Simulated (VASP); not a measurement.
Crystal: NaRu.

```
Na Ru
1.0
     2.99611    0.00000    0.00000
     0.00000    2.99611    0.00000
     0.00000    0.00000    3.92705
Na Ru
1 1
Direct
  0.50000 0.50000 0.50000
  0.00000 0.00000 0.00000
```

- Program: VASP 6.6.1
- Task: relaxation of cell and atoms
- Functional: PBE
- Potentials or basis: VASP PAW PBE potentials, release 64 (Na_pv, Ru_pv)
- Cutoff: 600 eV
- k mesh: 18 × 18 × 14
- Occupations: gaussian, width 0.1 eV
- Spin: no spin polarisation

At the start: pressure -2.4 GPa; volume 17.63 Å³/atom.

How do energy, volume and symmetry change on relaxing?

Over 15 steps the energy falls by 575.7 meV/atom and the volume is 16.84 Å³/atom (-4.5 %); space group P4/mmm (No. 123, to 0.1 Å) before and after.

Step by step:
```tsv
step	energy change (eV)	largest force (eV/Å)	pressure (GPa)	volume (Å³)
1	0.0000	0.0000	-2.45	35.25
2	-0.3322	0.0000	-0.52	33.79
3	-0.8528	0.0000	21.94	28.51
4	-0.9219	0.0000	8.81	30.50
5	-0.9479	0.0000	13.74	29.60
6	-1.0542	0.0000	10.95	30.52
7	-1.0582	0.0000	9.23	31.44
8	-1.0692	0.0000	9.77	31.07
9	-1.1345	0.0000	4.09	32.40
10	-1.1513	0.0000	-0.03	33.66
11	-1.1513	0.0000	0.07	33.61
12	-1.1513	0.0000	0.23	33.55
13	-1.1513	0.0000	0.16	33.57
14	-1.1514	0.0000	0.17	33.62
15	-1.1514	0.0000	-0.02	33.68
```

Final structure:
```
CELL_PARAMETERS angstrom
2.57382 0.00000 0.00000
0.00000 2.57382 0.00000
0.00000 0.00000 5.08365
ATOMIC_POSITIONS crystal
Na 0.50000 0.50000 0.50000
Ru 0.00000 0.00000 0.00000
```

Caveat: a cell axis changed by over 15 % at a fixed basis, so the end point is rough.

Run time: the PBE cell relaxation behind this (2 atoms in its input) took 27 min (wall time) on one MPI rank of Intel Xeon 8259CL. Launch command: `mpirun -np 1 vasp_std > vasp.out`. The host was shared, so the time is rough.
